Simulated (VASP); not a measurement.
Wanted: the native input for a VASP 6.6.1 run.

```
Task                   : single point
Functional             : PBEsol
Potentials or basis    : VASP PAW PBE potentials, release 64 (Na_pv)
Cutoff                 : 520 eV
k mesh                 : 16 × 16 × 16
Occupations            : gaussian, width 0.15 eV
Spin                   : no spin polarisation
Dipole correction      : no
Further INCAR settings : ALGO = Fast; EDIFF = 1e-07; NBANDS = 10
```

The structure of Na lies in POSCAR:

```
Na
1.0
   -1.7704000000      1.7704000000      2.7427000000
    1.7704000000     -1.7704000000      2.7427000000
    1.7704000000      1.7704000000     -2.7427000000
Na
1
Direct
    0.0000000000      0.0000000000      0.0000000000
```

These files were run (other wordings do the same):

INCAR

```
PREC = Accurate ; ENCUT = 520
EDIFF = 1E-7 ; ISMEAR = 0
SIGMA = 0.15 ; LREAL = F
LASPH = T ; NELM = 80
ALGO = Fast ; ISIF = 2
LWAVE = F ; LCHARG = F
GGA = PS ; NBANDS = 10
```

KPOINTS

```
Automatic mesh
0
Gamma
  16 16 16
```

Potentials or basis: VASP PAW PBE potentials, release 64 (Na_pv).

Run with:

```bash
$ cat potpaw_PBE.64/Na_pv/POTCAR > POTCAR
$ mpirun -np 1 vasp_std > vasp.out
```

It gave:

| Quantity | Value |
| --- | --- |
| Pressure | 0.5 GPa |
| Band gap on the k mesh | zero (an odd number of electrons rules out a gap without spin polarisation) |

Caveat: the PAW data sets were made with another functional, which shifts forces and pressure a little.

It took 110 s on 1 thread of AMD EPYC 7R43 64-Core Processor (Zen 3) (shared host), peak memory 0.18 GiB.
